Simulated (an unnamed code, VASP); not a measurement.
# B: VASP beside the unnamed code

```
CELL_PARAMETERS angstrom
2.79647 0.00000 0.00000
0.00000 3.41460 0.00000
0.00000 0.00000 3.31529
ATOMIC_POSITIONS crystal
B 0.00000 0.74710 0.07950
B 0.50000 0.00000 0.84700
B 0.00000 0.25290 0.07950
B 0.00000 0.00000 0.57651
```

Alike in both runs: functional PBE; k mesh 16 × 14 × 14; occupations gaussian, width 0.1 eV; no spin polarisation.

The unnamed code relaxed the structure, and its values are those at the end. VASP's run is a single point on that final structure, the one shown.

```csv
,VASP,unnamed code
version,VASP 6.6.1,unnamed code
potentials or method,"VASP PAW PBE potentials, release 64 (B)","scalar-relativistic, plane waves, PAW"
plane-wave cutoff (eV),520,420
valence electrons in the cell,12,12
```

```csv
,VASP,unnamed code,unnamed code less VASP
gap on the k mesh at the Fermi level (eV),none,none,-
pressure (GPa),0.0,0.0,+0.01
rms of the force components (eV/Å),0.005,0.000,-0.0045
```

A gap of «none» marks a metal or a gap that the smearing closes.

Run times:

- unnamed code: 185 s of wall time on 1 thread of an Arm Neoverse V1, started by `dft run input.yaml --threads 1 --pin off --max-ram 2560MiB --backend cpu --events-out ev --progress --plain --runs-dir out`.

Each run was timed once on a host shared with other jobs, which can slow it. The unnamed code's time covers its whole relaxation, of 8 steps. The unnamed code was a development build. These times show the scale of the cost.
